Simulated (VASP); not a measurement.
Input of a VASP 6.6.1 run:

POSCAR

```
Ni
1.0
    0.0000000000      1.7392116818      1.7392116818
    1.7392116818      0.0000000000      1.7392116818
    1.7392116818      1.7392116818      0.0000000000
Ni
1
Direct
    0.0000000000      0.0000000000      0.0000000000
```

Contents of INCAR.step1:

```
SYSTEM = Ni
ALGO = Normal
EDIFF = 1E-4
ENCUT = 520
GGA = PE
ISMEAR = 0
LASPH = .TRUE.
LCHARG = .FALSE.
LREAL = .FALSE.
LWAVE = .TRUE.
NBANDS = 11
NELM = 80
PREC = Accurate
SIGMA = 0.05
```

INCAR.step2

```
SYSTEM = Ni
ALGO = Normal
EDIFF = 1E-6
ENCUT = 520
ISIF = 2
ISMEAR = 0
ISTART = 1
LASPH = .TRUE.
LCHARG = .FALSE.
LMIXTAU = .TRUE.
LREAL = .FALSE.
LWAVE = .FALSE.
METAGGA = R2SCAN
NBANDS = 11
NELM = 80
PREC = Accurate
SIGMA = 0.05
```

KPOINTS

```
k-points
0
G
  22 22 22
  0 0 0
```

Potentials or basis: VASP PAW PBE potentials, release 64 (Ni).

Run with:

```console
$ cat potpaw_PBE.64/Ni/POTCAR > POTCAR
$ cp INCAR.step1 INCAR
$ mpirun -np 1 vasp_std > vasp.out
$ cp INCAR.step2 INCAR
$ mpirun -np 1 vasp_std > vasp.out
```

Q: Predict the band gap on the k mesh.

A: Zero (band 5 reaches 9.65 eV, above the bottom of band 6 at 8.52 eV).

Q: What does it give for the pressure?

A: -2.3 GPa.

Caveat: the PAW data sets were made with another functional, which shifts forces and pressure a little; the run has no spin polarisation. Spin polarisation is off, so any magnetic state and its effect on volume and gap are missing.

The r2SCAN single point behind this needed 52 s on one MPI rank of Intel Xeon 6975P-C (Granite Rapids). The host was shared, so the time is rough.
